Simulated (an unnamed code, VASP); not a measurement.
SrO: VASP beside the unnamed code

Contents of INCAR:

```
SYSTEM = SrO
PREC = Accurate
ENCUT = 520
EDIFF = 1E-6
ISMEAR = -1
SIGMA = 0.02
LREAL = .FALSE.
LASPH = .TRUE.
NELM = 100
ALGO = Normal
ISIF = 2
LWAVE = .FALSE.
LCHARG = .FALSE.
GGA = PE
NBANDS = 24
```

KPOINTS

```
regular mesh
0
G
  12 12 6
  0 0 0
```

The input POSCAR:

```
SrO
1.0
    4.2700252752      0.0000000000      0.0000000000
   -2.1350126376      3.6979503631      0.0000000000
    0.0000000000      0.0000000000      5.1444569814
Sr O
2 2
Direct
    0.3333333333      0.6666666667      0.2500000000
    0.6666666667      0.3333333333      0.7500000000
    0.6666666667      0.3333333333      0.2500000000
    0.3333333333      0.6666666667      0.7500000000
```

Input for the unnamed code:

```yaml
crystal:
  lattice:
    - [4.2700252752, 0.0, 0.0]
    - [-2.1350126376, 3.6979503631, 0.0]
    - [0.0, 0.0, 5.1444569814]
  atoms:
    - { symbol: Sr, position: [0.3333333333, 0.6666666667, 0.25] }
    - { symbol: Sr, position: [0.6666666667, 0.3333333333, 0.75] }
    - { symbol: O, position: [0.6666666667, 0.3333333333, 0.25] }
    - { symbol: O, position: [0.3333333333, 0.6666666667, 0.75] }
kpoints:
  mp_grid: { grid: [12, 12, 6] }
  band_path:
    path:
      - [[0.0, 0.0, 0.0], [0.5, -3.015032043103e-17, 1.612497335422e-19], [0.3333333333333, 0.3333333333333, 3.224994670819e-19], [0.0, 0.0, 0.0], [-9.593875804908e-47, -1.961783782534e-35, 0.5], [0.5, -3.006712981073e-17, 0.5], [0.3333333333333, 0.3333333333333, 0.5], [-9.593875804908e-47, -1.961783782534e-35, 0.5]]
      - [[0.5, -3.006712981073e-17, 0.5], [0.5, -3.015032043103e-17, 1.612497335422e-19]]
      - [[0.3333333333333, 0.3333333333333, 0.5], [0.3333333333333, 0.3333333333333, 3.224994670819e-19]]
    npoints: 10
hamiltonian:
  xc: pbe
scf:
  occupations: { method: fermi_dirac, width: 0.02 }
  n_extra_bands: 5
output:
  forces: true
  stress: true
  eigenvalues: true
```

Alike in both runs: task single point; functional PBE; k mesh 12 × 12 × 6; occupations fermi-dirac, width 0.02 eV; no spin polarisation.

|  | VASP | unnamed code |
| --- | --- | --- |
| version | VASP 6.6.1 | unnamed code |
| potentials or method | VASP PAW PBE potentials, release 64 (Sr_sv, O) | plane waves, PAW |
| plane-wave cutoff (eV) | 520 | 420 |
| valence electrons in the cell | 32 | 32 |

VASP gave:

* gap on the k mesh at the Fermi level (eV): 2.64
* pressure (GPa): 1.7
* traceless stress, the component that is largest in VASP (GPa): 0.30

Task: What did the unnamed code give for the same quantities?

Result: gap on the k mesh at the Fermi level (eV): 2.66; pressure (GPa): 1.2; traceless stress, the component that is largest in VASP (GPa): 0.28.

Cost of the runs:

|  | VASP | unnamed code |
| --- | --- | --- |
| wall time | not given | 6.7 s |
| run on | 1 core | 2 threads |
| processor | Intel Xeon 6975P-C (Granite Rapids) | Intel Xeon at 2.7 GHz |
| launch command | `mpirun -np 1 vasp_std > vasp.out` | `dft run input.yaml --threads 2 --pin off --max-ram 2211MiB --backend cpu --events-out ev --progress --plain --runs-dir out` |

Each time is that of a single run on a host shared with other jobs, which can slow it. A run may also have computed things that aren't shown. The unnamed code was a development build. These times show the scale of the cost.
